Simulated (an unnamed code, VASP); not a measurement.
Two plane-wave programs on BeH2

```
CELL_PARAMETERS angstrom
4.23177 0.00000 -0.00041
0.00000 5.28353 0.00000
-0.00688 0.00000 4.59542
ATOMIC_POSITIONS crystal
Be 0.14443 0.12023 0.75733
Be 0.50000 0.81936 0.00000
Be 0.85557 0.12023 0.24267
Be 0.00000 0.51312 0.00000
H 0.44011 0.98568 0.75319
H 0.00000 0.01096 0.00000
H 0.00000 0.02122 0.50000
H 0.16236 0.38929 0.75885
H 0.55989 0.98568 0.24681
H 0.25655 0.65576 0.12985
H 0.74345 0.65576 0.87015
H 0.83764 0.38929 0.24115
```

Alike in both runs: task single point; functional r2SCAN; k mesh 6 × 4 × 6; occupations gaussian, width 0.02 eV; no spin polarisation.

```csv
,VASP,unnamed code
version,VASP 6.6.1,unnamed code
potentials or method,"VASP PAW PBE potentials, release 64 (Be, H), cutoff 660 eV","scalar-relativistic, plane waves, PAW"
valence electrons in the cell,16,16
```

The unnamed code gave:

| Quantity | Value |
| --- | --- |
| gap on the k mesh at the Fermi level (eV) | 4.62 |
| least direct gap on the mesh (eV) | 5.51 |
| pressure (GPa) | -0.7 |
| traceless stress, the component that is largest in VASP (GPa) | -0.19 |
| rms of the force components (eV/Å) | 0.041 |

Task: What did VASP give for the same quantities?

Result: gap on the k mesh at the Fermi level (eV): 4.63; least direct gap on the mesh (eV): 5.51; pressure (GPa): -0.5; traceless stress, the component that is largest in VASP (GPa): -0.17; rms of the force components (eV/Å): 0.038.

VASP's potentials were made for PBE, not for r2SCAN. Atom by atom the forces differ by 0.008 eV/Å (rms over components).

Run times:

|  | VASP | unnamed code |
| --- | --- | --- |
| wall time | not given | 138 s |
| run on | 1 core | 1 thread |
| processor | Intel Xeon Platinum 8559C (Emerald Rapids) | Arm Neoverse V2 |
| launch command | `mpirun -np 1 vasp_std > vasp.out` | `dft run input.yaml --threads 1 --pin off --max-ram 2560MiB --backend cpu --events-out ev --progress --plain --runs-dir out` |

Each run was timed once on a shared host, so it is rough. A run may also have computed things that aren't shown. The unnamed code was a development build.
